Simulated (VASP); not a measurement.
# Lu (Pm-3m) in VASP: single point with LDA

Aim: the single point of Lu with LDA.

Program: VASP 6.6.1. These are calculated values, not measurements. Logs are shortened: lines on timing, memory, paths and dates and some standing lists are left out, and cuts for length are marked.

### Step 1. The cell of the first run

The structure is cubic, space group Pm-3m (No. 221). Conventional cell: a = 3.641 Å, b = 3.641 Å, c = 3.641 Å, α = 90.00°, β = 90.00°, γ = 90.00°. Within 4.8 Å of Lu (site symmetry m-3m) lie 6 Lu at 3.64 Å.

This isn't the form of Lu at room conditions, which is hcp.

### Step 2. Single point, LDA

File INCAR:

```
SYSTEM = Lu
  ALGO = Normal
  EDIFF = 1E-6
  ENCUT = 520
  GGA = CA
  ISIF = 2
  ISMEAR = 0
  LASPH = .TRUE.
  LCHARG = .FALSE.
  LREAL = .FALSE.
  LWAVE = .FALSE.
  NBANDS = 18
  NELM = 80
  PREC = Accurate
  SIGMA = 0.05
```

File KPOINTS:

```
k-points
0
G
  8 8 8
  0 0 0
```

File POSCAR:

```
Lu
1.0
    3.6409900000      0.0000000000      0.0000000000
    0.0000000000      3.6409900000      0.0000000000
    0.0000000000      0.0000000000      3.6409900000
Lu
1
Direct
    0.5000000000      0.5000000000      0.5000000000
```

Potentials or basis: VASP PAW PBE potentials, release 64 (Lu).

The run is started by

```bash
$ cat potpaw_PBE.64/Lu/POTCAR > POTCAR
$ mpirun -np 1 vasp_std > vasp.out
```

OUTCAR:

```text
SYSTEM = Lu
   EDIFF = 1E-6
   ENCUT = 520
   GGA = CA
   ISIF = 2
   ISMEAR = 0
   LASPH = .TRUE.
   LREAL = .FALSE.
   NELM = 80
   PREC = Accurate

 ion  position               nearest neighbor table
   1  0.500  0.500  0.500-

  LATTYP: Found a simple cubic cell.
 ALAT       =     3.6409900000

  Lattice vectors:

 A1 = (   3.6409900000,   0.0000000000,   0.0000000000)
 A2 = (   0.0000000000,   3.6409900000,   0.0000000000)
 A3 = (   0.0000000000,   0.0000000000,   3.6409900000)

Analysis of symmetry for initial positions (statically):
=====================================================================
 Subroutine PRICEL returns:
 Original cell was already a primitive cell.

 Routine SETGRP: Setting up the symmetry group for a
 simple cubic supercell.

 Subroutine GETGRP returns: Found 48 space group operations
 (whereof 48 operations were pure point group operations)
 out of a pool of 48 trial point group operations.

The static configuration has the point symmetry O_h .

Analysis of symmetry for dynamics (positions and initial velocities):
=====================================================================
 Subroutine PRICEL returns:
 Original cell was already a primitive cell.

 Routine SETGRP: Setting up the symmetry group for a
 simple cubic supercell.

 Subroutine GETGRP returns: Found 48 space group operations
 (whereof 48 operations were pure point group operations)
 out of a pool of 48 trial point group operations.

The dynamic configuration has the point symmetry O_h .

 Subroutine INISYM returns: Found 48 space group operations
 (whereof 48 operations are pure point group operations),
 and found     1 'primitive' translations

----------------------------------------------------------------------------------------

                                     Primitive cell

  volume of cell :      48.2679

  direct lattice vectors                    reciprocal lattice vectors
     3.640990000  0.000000000  0.000000000     0.274650576  0.000000000  0.000000000
     0.000000000  3.640990000  0.000000000     0.000000000  0.274650576  0.000000000
     0.000000000  0.000000000  3.640990000     0.000000000  0.000000000  0.274650576

  length of vectors
     3.640990000  3.640990000  3.640990000     0.274650576  0.274650576  0.274650576

  position of ions in fractional coordinates (direct lattice)
     0.500000000  0.500000000  0.500000000

[... 65 lines left out ...]
 SYSTEM =  Lu
   PREC   = accura    normal or accurate (medium, high low for compatibility)
   ISTART =      0    job   : 0-new  1-cont  2-samecut
   ICHARG =      2    charge: 1-file 2-atom 10-const
   ISPIN  =      1    spin polarized calculation?
   LNONCOLLINEAR =      F non collinear calculations
   LSORBIT =      F    spin-orbit coupling
   LASPH  =      T    aspherical Exc in radial PAW
   ENCUT  =  520.0 eV  38.22 Ry    6.18 a.u.   6.77  6.77  6.77*2*pi/ulx,y,z
   NELM   =     80;   NELMIN=  2; NELMDL= -5     # of ELM steps
   EDIFF  = 0.1E-05   stopping-criterion for ELM
   LREAL  =      F    real-space projection
   EDIFFG = 0.1E-04   stopping-criterion for IOM
   NSW    =      0    number of steps for IOM
   IBRION =     -1    ionic relax: 0-MD 1-quasi-New 2-CG
   NFREE  =      0    steps in history (QN), initial steepest desc. (CG)
   ISIF   =      2    stress and relaxation
   ISYM   =      2    0-nonsym 1-usesym 2-fastsym
   POTIM  = 0.5000    time-step for ionic-motion
   TEBEG  =    0.0;   TEEND  =   0.0 temperature during run
   PSTRESS=    0.0 pullay stress
   NELECT =      25.0000    total number of electrons
   NUPDOWN=      -1.0000    fix difference up-down
   EMIN   =  10.00;   EMAX   =-10.00  energy-range for DOS
   EFERMI =   0.00;   METHOD = LEGACY
   ISMEAR =     0;   SIGMA  =   0.05  broadening in eV -4-tet -1-fermi 0-gaus
   EFERMI_NEDOS =   21; number of points for ismear=-14 and -15
   IALGO  =     38    algorithm
   IMIX   =      4    mixing-type and parameters
     AMIX     =   0.40;   BMIX     =  1.00
     AMIX_MAG =   1.60;   BMIX_MAG =  1.00
  volume/ion in A,a.u.               =      48.27       325.73
  Fermi-wavevector in a.u.,A,eV,Ry     =   1.314726  2.484472 23.517741  1.728505
  Thomas-Fermi vector in A             =   2.444959
   LORBIT       =      0    0 simple, 1 ext, 2 COOP (PROOUT), +10 PAW based schemes
   GGA     = CA    functional components
   LHFCALC =     F    Hartree Fock is set to
   AEXX    =    0.0000 exact exchange contribution
   IVDW    =     0    specifies the selected vdW correction
   LEPSILON=     F    determine dielectric tensor
   LRPA    =     F    only Hartree local field effects (RPA)
 non-spin polarized calculation
 Gauss-broadening in eV      SIGMA  =   0.05
  energy-cutoff  :      520.00
  volume of cell :       48.27
 maximum number of plane-waves:      1328
 NGX is ok and might be reduce to    28

 number of electron      24.9999992 magnetization

 Free energy of the ion-electron system (eV)
  ---------------------------------------------------
  ext. energy  EPLUGINS =         0.00000000
  ---------------------------------------------------
  free energy    TOTEN  =        -3.63342353 eV

  energy without entropy =       -3.62845533  energy(sigma->0) =       -3.63093943

 E-fermi :   0.1829     XC(G=0):  -8.6973

 val. band max:        0.1743257885   @ k =   0.3750   0.1250   0.1250
 cond. band min:       0.1917243267   @ k =   0.1250   0.1250   0.0000
 fundamental gap:      0.0173985381
 Fermi energy:         0.1829426667

 k-point     1 :       0.0000    0.0000    0.0000
  band No.  band energies     occupation
      1     -57.0701      2.00000
      2     -27.7777      2.00000
      3     -27.7777      2.00000
      4     -27.7777      2.00000
      5      -6.0218      2.00000
      6      -6.0218      2.00000
[... 481 lines left out ...]
      5      -6.0365      2.00000
      6      -6.0325      2.00000
[... 10 lines left out ...]
     17       3.3421      0.00000
     18       5.2646      0.00000

 [... further k-points ...]
[... 5 lines left out ...]
  --------------------------------------------------------------------------------------
  -------------------------------------------------------------------------------------
  Total       -2.3638982     -2.3638982     -2.3638982      0.0000000     -0.0000000     -0.0000000
  in kB      -78.4658874    -78.4658874    -78.4658874      0.0000000     -0.0000000     -0.0000000
  external PRESSURE =     -78.4658874 kB  Pullay stress =       0.0000000 kB

 VOLUME and BASIS-vectors are now :
 -----------------------------------------------------------------------------
  energy-cutoff  :      520.00
  volume of cell :       48.27
      direct lattice vectors                 reciprocal lattice vectors
     3.640990000  0.000000000  0.000000000     0.274650576  0.000000000  0.000000000
     0.000000000  3.640990000  0.000000000     0.000000000  0.274650576  0.000000000
     0.000000000  0.000000000  3.640990000     0.000000000  0.000000000  0.274650576

 POSITION                                       TOTAL-FORCE (eV/Angst)
 -----------------------------------------------------------------------------------
      1.82049      1.82049      1.82049         0.000000      0.000000      0.000000
 -----------------------------------------------------------------------------------
    total drift:                                0.000000      0.000000      0.000000

  FREE ENERGIE OF THE ION-ELECTRON SYSTEM (eV)
  ---------------------------------------------------
  free  energy   TOTEN  =        -3.6334235330 eV

  energy  without entropy=       -3.6284553347  energy(sigma->0) =       -3.63093943
```

It took 24 s on 1 thread of Intel Xeon Platinum 8259CL at 2.50GHz (Skylake/Cascade Lake), shared host; peak memory 0.16 GiB.

What came out:

| Item | Value |
| --- | --- |
| Free energy | -3.6334 eV |
| Pressure | -7.8 GPa |
| Band gap on the k mesh | zero (an odd number of electrons rules out a gap without spin polarisation) |

Caveat: the cell stands under tension; the PAW data sets were made with another functional, which shifts forces and pressure a little; spin-orbit coupling is left out, which moves the levels of the heavy elements.
